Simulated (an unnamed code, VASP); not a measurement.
**P in VASP and in the unnamed code**

```
P
1.0
     4.70918    0.03028    0.23737
    -0.28425    5.26121   -0.61235
    -2.02692   -2.69591    6.07300
P
6
Direct
  0.83303 0.09056 0.36752
  0.80886 0.55900 0.89526
  0.48257 0.77398 0.05499
  0.51587 0.22923 0.56080
  0.19631 0.50269 0.14279
  0.16336 0.84454 0.47863
```

Change from the starting cell: the structure that the rattled cell fell into.

Alike in both runs: functional PBE; k mesh 4 × 4 × 4; occupations gaussian, width 0.1 eV; no spin polarisation.

The unnamed code relaxed the structure, and its values are those at the end. VASP's run is a single point on that final structure, the one shown.

|  | VASP | unnamed code |
| --- | --- | --- |
| version | VASP 6.6.1 | unnamed code |
| potentials or method | VASP PAW PBE potentials, release 64 (P) | scalar-relativistic, plane waves, PAW |
| plane-wave cutoff (eV) | 520 | 420 |
| valence electrons in the cell | 30 | 30 |

VASP gave:

```
gap on the k mesh at the Fermi level (eV) : 0.73
least direct gap on the mesh (eV)         : 1.15
pressure (GPa)                            : -0.2
rms of the force components (eV/Å)        : 0.028
```

**Question.** Which values does the unnamed code return?

**Answer.** gap on the k mesh at the Fermi level (eV): 0.71; least direct gap on the mesh (eV): 1.13; pressure (GPa): 0.0; rms of the force components (eV/Å): 0.015.

Time and hardware:

- unnamed code: 186 s of wall time on 1 thread of an Arm Neoverse V1, started by `dft run input.yaml --threads 1 --pin off --max-ram 2560MiB --backend cpu --events-out ev --progress --plain --runs-dir out`.

Each time is that of a single run on a shared host, so it is rough. The unnamed code's time covers its whole relaxation, of 16 steps. The unnamed code was a development build.
